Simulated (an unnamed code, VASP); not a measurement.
Two plane-wave programs on MgTiNO

```
Mg O Ti N
1.0
     2.96878    0.00000    0.00000
     0.00000    2.96878    0.00000
     0.00000    0.00000   27.56805
Mg O Ti N
4 4 4 4
Direct
  0.00000 0.00000 0.20109
  0.50000 0.50000 0.27645
  0.00000 0.00000 0.35294
  0.50000 0.50000 0.42837
  0.50000 0.50000 0.19957
  0.00000 0.00000 0.27673
  0.50000 0.50000 0.35267
  0.00000 0.00000 0.42978
  0.50000 0.50000 0.57386
  0.00000 0.00000 0.64781
  0.50000 0.50000 0.72202
  0.00000 0.00000 0.79581
  0.00000 0.00000 0.56829
  0.50000 0.50000 0.64552
  0.00000 0.00000 0.72419
  0.50000 0.50000 0.80163
```

Alike in both runs: functional r2SCAN; dispersion rVV10; k mesh 14 × 14 × 1; occupations methfessel-paxton of order 1, width 0.1 eV; no spin polarisation.

The unnamed code relaxed the structure, and its values are those at the end. VASP's run is a single point on that final structure, the one shown.

|  | VASP | unnamed code |
| --- | --- | --- |
| version | VASP 6.6.1 | unnamed code |
| potentials or method | VASP PAW PBE potentials, release 64 (Mg, O, Ti_sv, N), cutoff 580 eV | scalar-relativistic, plane waves, PAW |
| valence electrons in the cell | 100 | 132 |

|  | VASP | unnamed code | unnamed code less VASP |
| --- | --- | --- | --- |
| gap on the k mesh at the Fermi level (eV) | none | none | - |
| rms of the force components (eV/Å) | 0.027 | 0.004 | -0.0229 |

VASP's potentials were made for PBE, not for r2SCAN. A gap of «none» marks a metal or a gap that the smearing closes. VASP's potentials hold 100 valence electrons a cell and the unnamed code's 132, so a difference there can come from the potentials and not from the codes. The unnamed code's warnings: vacuum below fermi, vacuum density over bound, xc potential rough in thin density.

Time and hardware:

|  | unnamed code | VASP |
| --- | --- | --- |
| wall time | 132 s | not given |
| run on | 4 threads | 1 core |
| processor | Intel Xeon 6975P-C (Granite Rapids) | Intel Xeon 6975P-C (Granite Rapids) |
| launch command | `dft run input.yaml --threads 4 --pin off --max-ram 11264MiB --backend cpu --events-out ev --progress --plain --runs-dir out` | `mpirun -np 1 vasp_std > vasp.out` |

Each run was timed once on a shared host, so it is rough. The unnamed code's time covers its whole relaxation, of 3 steps. The unnamed code was a development build. These times show the scale of the cost.
